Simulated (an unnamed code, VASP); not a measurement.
**W2CN4: VASP beside the unnamed code**

```
W C N
1.0
     0.00000    4.09898    4.09898
     4.09898    0.00000    4.09898
     4.09898    4.09898    0.00000
W C N
4 2 8
Direct
  0.62500 0.12500 0.62500
  0.62500 0.62500 0.12500
  0.12500 0.62500 0.62500
  0.62500 0.62500 0.62500
  0.00000 0.00000 0.00000
  0.25000 0.25000 0.25000
  0.88982 0.88982 0.33053
  0.88982 0.33053 0.88982
  0.33053 0.88982 0.88982
  0.88982 0.88982 0.88982
  0.36018 0.91947 0.36018
  0.36018 0.36018 0.91947
  0.36018 0.36018 0.36018
  0.91947 0.36018 0.36018
```

Alike in both runs: functional PBE; k mesh 8 × 8 × 8; occupations gaussian, width 0.1 eV; no spin polarisation.

The unnamed code relaxed the structure, and its values are those at the end. VASP's run is a single point on that final structure, the one shown.

|  | VASP | unnamed code |
| --- | --- | --- |
| version | VASP 6.6.1 | unnamed code |
| potentials or method | VASP PAW PBE potentials, release 64 (W_sv, C, N) | scalar-relativistic, plane waves, PAW |
| plane-wave cutoff (eV) | 600 | 420 |
| valence electrons in the cell | 104 | 104 |

```csv
,VASP,unnamed code,unnamed code less VASP
gap on the k mesh at the Fermi level (eV),none,none,-
pressure (GPa),-28.0,-28.6,-0.60
rms of the force components (eV/Å),0.021,0.000,-0.0210
```

A gap of «none» marks a metal or a gap that the smearing closes. The functional is the same, so the differences come from potentials, cutoffs and numerics. The unnamed code's warnings: stress scf threshold loose.

Neither program's run includes spin-orbit coupling.

Time and hardware:

|  | VASP | unnamed code |
| --- | --- | --- |
| wall time | not given | 72 s |
| run on | 1 core | 1 thread |
| processor | virtual AMD Turin | AMD EPYC 7R43 (Zen 3) |
| launch command | `mpirun -np 1 vasp_std > vasp.out` | `dft run input.yaml --threads 1 --pin off --max-ram 2560MiB --backend cpu --events-out ev --progress --plain --runs-dir out` |

Each run was timed once on a shared host, so it is rough. The unnamed code's time covers its whole relaxation, of 4 steps. The unnamed code was a development build. These times show the scale of the cost.
